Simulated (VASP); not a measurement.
# InP (Fmmm) in VASP: single point with PBE

Aim: the single point of InP with PBE.

All numbers are computed with VASP 6.6.1; they aren't measurements. Logs are shortened: lines on timing, memory, paths and dates and some standing lists are left out, and cuts for length are marked.

### 1 The cell of the first run

It takes space group Fmmm (No. 69, orthorhombic). The conventional cell has a = 5.429 Å, b = 5.467 Å, c = 5.725 Å, α = 90.00°, β = 90.00°, γ = 90.00°. In (site symmetry mmm) has 6 P at 2.71 to 2.86 Å within 3.6 Å. Within 3.6 Å of P (site symmetry mmm) lie 6 In at 2.71 to 2.86 Å.

### 2 Single point, PBE

The input, INCAR:

```
PREC = Accurate ; ENCUT = 520
EDIFF = 1E-6 ; ISMEAR = 0
SIGMA = 0.15 ; LREAL = F
LASPH = T ; NELM = 100
ALGO = Normal ; ISIF = 2
LWAVE = F ; LCHARG = F
GGA = PE ; NBANDS = 16
```

The input, KPOINTS:

```
Automatic mesh
0
Gamma
  18 18 18
```

The input, POSCAR:

```
InP
1.0
    0.0000000000      2.8625452644      2.7333172811
    2.7146186983      0.0000000000      2.7333172811
    2.7146186983      2.8625452644      0.0000000000
In P
1 1
Direct
    0.0000000000      0.0000000000      0.0000000000
    0.5000000000      0.5000000000      0.5000000000
```

Potentials or basis: VASP PAW PBE potentials, release 64 (In_d, P).

Started as:

```bash
$ cat potpaw_PBE.64/In_d/POTCAR potpaw_PBE.64/P/POTCAR > POTCAR
$ mpirun -np 1 vasp_std > vasp.out
```

OUTCAR:

```text
PREC = Accurate
   ENCUT = 520
   EDIFF = 1E-6
   ISMEAR = 0
   LREAL = F
   LASPH = T
   NELM = 100
   ISIF = 2
   GGA = PE

 ion  position               nearest neighbor table
   1  0.000  0.000  0.000-   2 2.71   2 2.71   2 2.73   2 2.73   2 2.86   2 2.86
   2  0.500  0.500  0.500-   1 2.71   1 2.71   1 2.73   1 2.73   1 2.86   1 2.86

  LATTYP: Found a face centered orthorhombic cell.
 ALAT       =     5.4292373966
 B/A-ratio  =     1.0068881065
 C/A-ratio  =     1.0544925761

  Lattice vectors:

 A1 = (   0.0000000000,   2.8625452644,  -2.7333172811)
 A2 = (   2.7146186983,   2.8625452644,   0.0000000000)
 A3 = (   2.7146186983,   0.0000000000,  -2.7333172811)

Analysis of symmetry for initial positions (statically):
=====================================================================
 Subroutine PRICEL returns:
 Original cell was already a primitive cell.

 Routine SETGRP: Setting up the symmetry group for a
 face centered orthorhombic supercell.

 Subroutine GETGRP returns: Found  8 space group operations
 (whereof  8 operations were pure point group operations)
 out of a pool of  8 trial point group operations.

The static configuration has the point symmetry D_2h.

Analysis of symmetry for dynamics (positions and initial velocities):
=====================================================================
 Subroutine PRICEL returns:
 Original cell was already a primitive cell.

 Routine SETGRP: Setting up the symmetry group for a
 face centered orthorhombic supercell.

 Subroutine GETGRP returns: Found  8 space group operations
 (whereof  8 operations were pure point group operations)
 out of a pool of  8 trial point group operations.

The dynamic configuration has the point symmetry D_2h.

 Subroutine INISYM returns: Found  8 space group operations
 (whereof  8 operations are pure point group operations),
 and found     1 'primitive' translations

----------------------------------------------------------------------------------------

                                     Primitive cell

  volume of cell :      42.4797

  direct lattice vectors                    reciprocal lattice vectors
     0.000000000  2.862545264  2.733317281    -0.184187930  0.174669727  0.182927904
     2.714618698  0.000000000  2.733317281     0.184187930 -0.174669727  0.182927904
     2.714618698  2.862545264  0.000000000     0.184187930  0.174669727 -0.182927904

  length of vectors
     3.957927330  3.852295165  3.945037398     0.312885483  0.312885483  0.312885483

  position of ions in fractional coordinates (direct lattice)
     0.000000000  0.000000000  0.000000000
     0.500000000  0.500000000  0.500000000

  ion indices of the primitive-cell ions
   primitive index   ion index
                 1           1
                 2           2

----------------------------------------------------------------------------------------

 KPOINTS: Automatic mesh

Automatic generation of k-mesh.
 Grid dimensions read from file:
 generate k-points for:   18   18   18

 Generating k-lattice:

  Cartesian coordinates                     Fractional coordinates (reciprocal lattice)
    -0.010232663  0.009703874  0.010162661     0.055555556 -0.000000000 -0.000000000
     0.010232663 -0.009703874  0.010162661     0.000000000  0.055555556  0.000000000
     0.010232663  0.009703874 -0.010162661     0.000000000  0.000000000  0.055555556

  Length of vectors
     0.017382527  0.017382527  0.017382527

  Shift w.r.t. Gamma in fractional coordinates (k-lattice)
     0.000000000  0.000000000  0.000000000

 Subroutine IBZKPT returns following result:
 ===========================================

 Found    865 irreducible k-points:

 Following reciprocal coordinates:
            Coordinates               Weight
  0.000000  0.000000  0.000000      1.000000
  0.055556 -0.000000 -0.000000      8.000000
  0.111111 -0.000000 -0.000000      8.000000
  0.166667 -0.000000 -0.000000      8.000000
  0.222222 -0.000000 -0.000000      8.000000
  0.277778  0.000000  0.000000      8.000000
[... 16 lines left out ...]
 -0.277778  0.055556  0.000000      8.000000
 -0.222222  0.055556  0.000000      8.000000
 [... further k-points ...]
   k-points           NKPTS =    865   k-points in BZ     NKDIM =    865   number of bands    NBANDS=     16
   number of dos      NEDOS =    301   number of ions     NIONS =      2
   total plane-waves  NPLWV =  27000
   dimension x,y,z NGX =    30 NGY =   30 NGZ =   30
   dimension x,y,z NGXF=    60 NGYF=   60 NGZF=   60
   ions per type =               1   1
   NGX,Y,Z   is equivalent  to a cutoff of  12.60, 12.95, 12.64 a.u.
   NGXF,Y,Z  is equivalent  to a cutoff of  25.20, 25.89, 25.28 a.u.
 SYSTEM =  unknown system
   PREC   = accura    normal or accurate (medium, high low for compatibility)
   ISTART =      0    job   : 0-new  1-cont  2-samecut
   ICHARG =      2    charge: 1-file 2-atom 10-const
   ISPIN  =      1    spin polarized calculation?
   LNONCOLLINEAR =      F non collinear calculations
   LSORBIT =      F    spin-orbit coupling
   LASPH  =      T    aspherical Exc in radial PAW
   ENCUT  =  520.0 eV  38.22 Ry    6.18 a.u.   7.36  7.16  7.34*2*pi/ulx,y,z
   NELM   =    100;   NELMIN=  2; NELMDL= -5     # of ELM steps
   EDIFF  = 0.1E-05   stopping-criterion for ELM
   LREAL  =      F    real-space projection
   EDIFFG = 0.1E-04   stopping-criterion for IOM
   NSW    =      0    number of steps for IOM
   IBRION =     -1    ionic relax: 0-MD 1-quasi-New 2-CG
   NFREE  =      0    steps in history (QN), initial steepest desc. (CG)
   ISIF   =      2    stress and relaxation
   ISYM   =      2    0-nonsym 1-usesym 2-fastsym
   POTIM  = 0.5000    time-step for ionic-motion
   TEBEG  =    0.0;   TEEND  =   0.0 temperature during run
   PSTRESS=    0.0 pullay stress
   NELECT =      18.0000    total number of electrons
   NUPDOWN=      -1.0000    fix difference up-down
   EMIN   =  10.00;   EMAX   =-10.00  energy-range for DOS
   EFERMI =   0.00;   METHOD = LEGACY
   ISMEAR =     0;   SIGMA  =   0.15  broadening in eV -4-tet -1-fermi 0-gaus
   EFERMI_NEDOS =   21; number of points for ismear=-14 and -15
   IALGO  =     38    algorithm
   IMIX   =      4    mixing-type and parameters
     AMIX     =   0.40;   BMIX     =  1.00
     AMIX_MAG =   1.60;   BMIX_MAG =  1.00
  volume/ion in A,a.u.               =      21.24       143.33
  Fermi-wavevector in a.u.,A,eV,Ry     =   1.229623  2.323650 20.571632  1.511972
  Thomas-Fermi vector in A             =   2.364503
   LORBIT       =      0    0 simple, 1 ext, 2 COOP (PROOUT), +10 PAW based schemes
   GGA     = PE    functional components
   LHFCALC =     F    Hartree Fock is set to
   AEXX    =    0.0000 exact exchange contribution
   IVDW    =     0    specifies the selected vdW correction
   LEPSILON=     F    determine dielectric tensor
   LRPA    =     F    only Hartree local field effects (RPA)
 non-spin polarized calculation
 Gauss-broadening in eV      SIGMA  =   0.15
  energy-cutoff  :      520.00
  volume of cell :       42.48
 maximum number of plane-waves:      1162
 NGX is ok and might be reduce to    30

 number of electron      18.0000004 magnetization

 Free energy of the ion-electron system (eV)
  ---------------------------------------------------
  ext. energy  EPLUGINS =         0.00000000
  ---------------------------------------------------
  free energy    TOTEN  =        -7.89931663 eV

  energy without entropy =       -7.88584522  energy(sigma->0) =       -7.89258092

 E-fermi :   7.0374     XC(G=0): -10.3904

 val. band max:        7.0361694452   @ k =   0.5000   0.0556   0.0000
 cond. band min:       7.0382683377   @ k =  -0.3333   0.0556   0.0556
 fundamental gap:      0.0020988925
 Fermi energy:         7.0373639115

 k-point     1 :       0.0000    0.0000    0.0000
  band No.  band energies     occupation
      1      -7.2036      2.00000
      2      -7.1955      2.00000
      3      -7.1897      2.00000
      4      -7.1658      2.00000
      5      -7.1622      2.00000
      6      -4.9777      2.00000
[... 8 lines left out ...]
     15      15.9113      0.00000
     16      16.1381      0.00000

 k-point     2 :       0.0556   -0.0000   -0.0000
  band No.  band energies     occupation
      1      -7.2043      2.00000
      2      -7.1971      2.00000
      3      -7.1879      2.00000
      4      -7.1649      2.00000
      5      -7.1612      2.00000
      6      -4.9396      2.00000
[... 8 lines left out ...]
     15      15.5017      0.00000
     16      15.8459      0.00000

 k-point     3 :       0.1111   -0.0000   -0.0000
  band No.  band energies     occupation
      1      -7.2076      2.00000
      2      -7.2022      2.00000
      3      -7.1823      2.00000
      4      -7.1627      2.00000
      5      -7.1566      2.00000
      6      -4.8257      2.00000
[... 8 lines left out ...]
     15      15.0093      0.00000
     16      15.6120      0.00000

 k-point     4 :       0.1667   -0.0000   -0.0000
  band No.  band energies     occupation
      1      -7.2145      2.00000
      2      -7.2103      2.00000
      3      -7.1765      2.00000
      4      -7.1564      2.00000
      5      -7.1480      2.00000
      6      -4.6381      2.00000
[... 8 lines left out ...]
     15      15.1180      0.00000
     16      15.4602      0.00000
[... 324 lines left out ...]
 k-point    22 :      -0.3333    0.0556    0.0000
  band No.  band energies     occupation
      1      -7.2529      2.00000
      2      -7.2418      2.00000
      3      -7.1781      2.00000
      4      -7.1113      2.00000
      5      -7.1067      2.00000
      6      -3.5486      2.00000
[... 8 lines left out ...]
     15      16.6528      0.00000
     16      17.7008      0.00000

 k-point    23 :      -0.2778    0.0556    0.0000
  band No.  band energies     occupation
      1      -7.2408      2.00000
      2      -7.2345      2.00000
      3      -7.1766      2.00000
      4      -7.1258      2.00000
      5      -7.1179      2.00000
      6      -3.9147      2.00000
[... 8 lines left out ...]
     15      16.0134      0.00000
     16      17.0210      0.00000

 k-point    24 :      -0.2222    0.0556    0.0000
  band No.  band energies     occupation
      1      -7.2291      2.00000
      2      -7.2249      2.00000
      3      -7.1763      2.00000
      4      -7.1408      2.00000
      5      -7.1299      2.00000
      6      -4.2480      2.00000
[... 8 lines left out ...]
     15      15.7288      0.00000
     16      16.4021      0.00000

 [... further k-points ...]

------------------------ aborting loop because EDIFF is reached ----------------------------------------

  FORCE on cell =-STRESS in cart. coord.  units (eV):
  Direction    XX          YY          ZZ          XY          YZ          ZX
  --------------------------------------------------------------------------------------
  -------------------------------------------------------------------------------------
  Total        0.6341602     -0.7439400      0.3903449      0.0000000      0.0000000      0.0000000
  in kB       23.9181898    -28.0586818     14.7223746      0.0000000      0.0000000      0.0000000
  external PRESSURE =       3.5272942 kB  Pullay stress =       0.0000000 kB

 VOLUME and BASIS-vectors are now :
 -----------------------------------------------------------------------------
  energy-cutoff  :      520.00
  volume of cell :       42.48
      direct lattice vectors                 reciprocal lattice vectors
     0.000000000  2.862545264  2.733317281    -0.184187930  0.174669727  0.182927904
     2.714618698  0.000000000  2.733317281     0.184187930 -0.174669727  0.182927904
     2.714618698  2.862545264  0.000000000     0.184187930  0.174669727 -0.182927904

 POSITION                                       TOTAL-FORCE (eV/Angst)
 -----------------------------------------------------------------------------------
      0.00000      0.00000      0.00000         0.000000     -0.000000     -0.000000
      2.71462      2.86255      2.73332         0.000000      0.000000      0.000000
 -----------------------------------------------------------------------------------
    total drift:                               -0.000000      0.000000      0.000000

  FREE ENERGIE OF THE ION-ELECTRON SYSTEM (eV)
  ---------------------------------------------------
  free  energy   TOTEN  =        -7.8993166276 eV

  energy  without entropy=       -7.8858452217  energy(sigma->0) =       -7.89258092
```

It took 10 min on 1 thread of Intel Xeon Platinum 8259CL at 2.50GHz (Skylake/Cascade Lake), shared host; peak memory 0.64 GiB.

Results:

| Item | Value |
| --- | --- |
| Free energy | -7.8993 eV |
| Pressure | 0.4 GPa |
| Band gap on the k mesh | zero (bands 9 and 10 overlap by 2.52 eV) |

Levels at points of the mesh, in eV from the Fermi level:
```tsv
k point	band 6	band 7	band 8	band 9	band 10	band 11	band 12	band 13
(0.00, 0.00, 0.00)	-12.02	-0.48	-0.41	-0.01	0.53	6.87	7.21	7.25
(0.50, 0.00, 0.00)	-9.96	-6.65	0.00	0.26	2.38	3.33	3.62	5.24
(0.50, 0.50, 0.00)	-8.72	-4.96	-2.70	-2.62	-2.08	3.80	9.01	10.24
(0.50, 0.00, 0.50)	-9.17	-4.94	-2.25	-2.16	-2.15	3.99	9.84	9.94
(0.00, 0.50, 0.50)	-8.66	-4.96	-2.69	-2.69	-2.15	3.76	9.08	10.30
```

Caveat: the cell differs from its parent crystal (strain +e along x and -e along y -0.0267, strain +e along z and -e/2 along x and y -0.0133); the stress differs along the axes, from -3 to 2 GPa; spin-orbit coupling is left out, which moves the levels of the heavy elements.
